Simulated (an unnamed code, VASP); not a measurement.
# GeCN2: VASP beside the unnamed code

File POSCAR:

```
GeCN2
1.0
    1.7937903697      1.0356453528      4.9219572124
   -1.7937903697      1.0356453528      4.9219572124
    0.0000000000     -2.0712907056      4.9219572124
Ge N C
1 2 1
Direct
    0.0000000000      0.0000000000      0.0000000000
    0.5839044000      0.5839044000      0.5839044000
    0.4160956000      0.4160956000      0.4160956000
    0.5000000000      0.5000000000      0.5000000000
```

File INCAR.step1:

```
SYSTEM = GeCN2
PREC = Accurate
ENCUT = 520
EDIFF = 1E-5
ISMEAR = -1
SIGMA = 0.05
LREAL = .False.
LASPH = .True.
NELM = 80
ALGO = Normal
ISIF = 2
LWAVE = .True.
LCHARG = .False.
GGA = PE
NBANDS = 22
KPAR = 4
```

The input INCAR.step2:

```
SYSTEM = GeCN2
PREC = Accurate
ENCUT = 520
EDIFF = 1E-7
ISMEAR = -1
SIGMA = 0.05
LREAL = .False.
LASPH = .True.
NELM = 80
ALGO = Normal
ISIF = 2
LWAVE = .False.
LCHARG = .False.
GGA = PE
LHFCALC = .True.
AEXX = 0.15
PRECFOCK = Normal
ISTART = 1
NBANDS = 22
KPAR = 4
```

KPOINTS

```
regular mesh
0
Gamma
  5 5 5
  0 0 0
```

input.yaml

```yaml
crystal:
  lattice:
    - [1.7937903697, 1.0356453528, 4.9219572124]
    - [-1.7937903697, 1.0356453528, 4.9219572124]
    - [0.0, -2.0712907056, 4.9219572124]
  atoms:
    - { symbol: Ge, position: [0.0, 0.0, 0.0] }
    - { symbol: "N", position: [0.5839044, 0.5839044, 0.5839044] }
    - { symbol: "N", position: [0.4160956, 0.4160956, 0.4160956] }
    - { symbol: C, position: [0.5, 0.5, 0.5] }
hamiltonian:
  xc: { exchange: pbe, correlation: pbe, exx: { coeff: 0.15 } }
  pseudopotentials: { kind: paw }
kpoints:
  mp_grid: { grid: [5, 5, 5] }
scf:
  occupations: { method: fermi_dirac, width: 0.05 }
output:
  forces: true
  stress: true
  eigenvalues: true
  write_density: true
  write_potential: true
  elf: true
  volumetric_format: npy
```

Alike in both runs: task single point; functional PBE-based global hybrid with a share of 0.15 of exact exchange; k mesh 5 × 5 × 5; occupations fermi-dirac, width 0.05 eV; no spin polarisation.

```csv
,VASP,unnamed code
version,VASP 6.6.1,unnamed code
potentials or method,"VASP PAW PBE potentials, release 64 (Ge_d, N, C)",unnamed-code PAW
plane-wave cutoff (eV),520,420
valence electrons in the cell,28,28
```

```csv
,VASP,unnamed code,unnamed code less VASP
gap on the k mesh at the Fermi level (eV),2.25,2.24,-0.012
least direct gap on the mesh (eV),3.06,3.06,0.000
pressure (GPa),-1.9,-2.1,-0.25
"traceless stress, the component that is largest in VASP (GPa)",-2.67,-3.41,-0.738
rms of the force components (eV/Å),0.190,0.250,+0.0594
```

VASP's potentials were made for PBE, not for PBE-based global hybrid. Atom by atom the forces differ by 0.059 eV/Å (rms over components). With one functional, cell and mesh, what is left measures potentials, basis and numerics.

Noted on VASP's run: the standard files for N, O and F lose accuracy on very short bonds. Noted on the unnamed code's run: odd divisions of the mesh miss points on the zone boundary, where band edges often lie, so the gap on the mesh can be too wide.

Time and hardware:

|  | VASP | unnamed code |
| --- | --- | --- |
| wall time | not given | 24 s |
| run on | 4 cores (one MPI rank each) | 2 threads |
| processor | virtual AMD Turin | Arm Neoverse V2 |
| launch command | `mpirun -np 4 vasp_std > vasp.out` | `dft run input.yaml --threads 2 --pin off --max-ram 5632MiB --backend cpu --events-out ev --progress --plain --runs-dir out` |

Each time is that of a single run on a shared host, so it is rough. A time includes anything else that the run computed. The unnamed code was a development build. These times show the scale of the cost.
